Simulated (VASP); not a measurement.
A run of VASP 6.6.1 is set up as follows.

INCAR

```
ALGO     = Normal         # electronic algorithm
EDIFF    = 1E-8           # SCF threshold, eV
ENCUT    = 520            # plane-wave cutoff, eV
GGA      = PE             # functional
GGA_COMPAT= F            
ISIF     = 2              # what is computed and relaxed
ISMEAR   = -1             # smearing method
LASPH    = T              # aspherical terms in the spheres
LCHARG   = F              # write CHGCAR
LEFG     = T            
LREAL    = F              # projectors in reciprocal space
LWAVE    = F              # write WAVECAR
NBANDS   = 16             # bands
NELM     = 120            # most SCF steps
PREC     = Accurate       # precision mode
SIGMA    = 0.01           # smearing width, eV
```

Contents of KPOINTS:

```
k-points
0
Gamma
  7 7 4
```

POSCAR

```
MgSe
1.0
    4.1644133652      0.0000000000      0.0000000000
   -2.0822066826      3.6064877661      0.0000000000
    0.0000000000      0.0000000000      6.7245887279
Mg Se
2 2
Direct
    0.6666666667      0.3333333333      0.4983122400
    0.3333333333      0.6666666667      0.9983122400
    0.6666666667      0.3333333333      0.8766877600
    0.3333333333      0.6666666667      0.3766877600
```

Potentials or basis: VASP PAW PBE potentials, release 64 (Mg, Se).

Launch:

```console
$ cat potpaw_PBE.64/Mg/POTCAR potpaw_PBE.64/Se/POTCAR > POTCAR
$ mpirun -np 1 vasp_std > vasp.out
```

Task: Predict the band gap on the k mesh.

Result: 2.84 eV, direct.

Task: What does it give for the largest force?

Result: 0.015 eV/Å.

Forces on the atoms (eV/Å):
```
Mg   0.000  0.000 -0.015
Mg   0.000  0.000 -0.015
Se   0.000  0.000  0.015
Se   0.000  0.000  0.015
```

Caveat: without QUAD_EFG the Cq values of the log hold for a quadrupole moment of 1 mb, not for the nuclei.

Time and hardware: the VASP run behind this (4 atoms in its input) took 47 s of wall time on one MPI rank of AMD EPYC 7R43 (Zen 3). The host was shared with other jobs.
